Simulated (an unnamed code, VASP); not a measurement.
# One calculation of CdSe, two programs

```
Cd Se
1.0
     7.29678    0.00000    0.00000
     0.00000    7.29678    0.00000
     0.00000    0.00000    7.29678
Cd Se
6 6
Direct
  0.50000 0.00000 0.75000
  0.75000 0.50000 0.00000
  0.00000 0.75000 0.50000
  0.50000 0.00000 0.25000
  0.25000 0.50000 0.00000
  0.00000 0.25000 0.50000
  0.00000 0.50000 0.75000
  0.75000 0.00000 0.50000
  0.50000 0.75000 0.00000
  0.00000 0.50000 0.25000
  0.25000 0.00000 0.50000
  0.50000 0.25000 0.00000
```

Alike in both runs: task single point; functional PBE; k mesh 4 × 4 × 4; occupations gaussian, width 0.1 eV; no spin polarisation.

|  | VASP | unnamed code |
| --- | --- | --- |
| version | VASP 6.6.1 | unnamed code |
| potentials or method | VASP PAW PBE potentials, release 64 (Cd, Se) | scalar-relativistic, plane waves, PAW |
| plane-wave cutoff (eV) | 500 | 420 |
| valence electrons in the cell | 108 | 216 |

The unnamed code gave:

```
gap on the k mesh at the Fermi level (eV) : 0.94
least direct gap on the mesh (eV)         : 0.94
pressure (GPa)                            : 6.2
```

**Question.** What did VASP give for the same quantities?

**Answer.** gap on the k mesh at the Fermi level (eV): 0.93; least direct gap on the mesh (eV): 0.93; pressure (GPa): 6.6.

The functional is the same, so the differences come from potentials, cutoffs and numerics. VASP's potentials hold 108 valence electrons a cell and the unnamed code's 216, so a difference there can come from the potentials and not from the codes.

Time and hardware:

- unnamed code: 30 s of wall time on 1 thread of an Arm Neoverse V1, started by `dft run input.yaml --threads 1 --pin off --max-ram 2560MiB --backend cpu --events-out ev --progress --plain --runs-dir out`.

Each run was timed once on a host shared with other jobs, which can slow it. A time includes anything else that the run computed. The unnamed code was a development build. These times show the scale of the cost.
